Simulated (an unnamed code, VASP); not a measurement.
## Two plane-wave programs on Cd

```
Cd
1.0
     2.88186    0.00000    0.00000
    -1.44093    2.49577    0.00000
     0.00000    0.00000    5.63837
Cd
2
Direct
  0.33333 0.66667 0.25000
  0.66667 0.33333 0.75000
```

Alike in both runs: task single point; functional LDA; k mesh 13 × 13 × 6; occupations gaussian, width 1 eV; no spin polarisation.

|  | VASP | unnamed code |
| --- | --- | --- |
| version | VASP 6.6.1 | unnamed code |
| potentials or method | VASP PAW LDA potentials, release 64 (Cd_sv_GW) | plane waves (420 eV) with PAW, scalar-relativistic |
| plane-wave cutoff (eV) | 630 | 420 |
| valence electrons in the cell | 40 | 40 |

The unnamed code gave:

- pressure (GPa): 0.8
- traceless stress, the component that is largest in VASP (GPa): -1.52

Task: Which values does VASP return?

Result: Pressure (GPa): 0.7; traceless stress, the component that is largest in VASP (GPa): -1.65.

The unnamed code warns that its potentials were made for another functional, while VASP's fit it. LDA's correlation is that of Perdew and Zunger in VASP and of Perdew and Wang (1992) in the unnamed code.

Time and hardware:

- unnamed code: 2.4 s of wall time on 2 threads of an Intel Xeon Platinum 8375C (Ice Lake), started by `dft run input.yaml --threads 2 --pin off --max-ram 5120MiB --backend cpu --events-out ev --progress --plain --runs-dir out`.

Each run was timed once on a shared host, so it is rough. A time includes anything else that the run computed. The unnamed code was a development build.
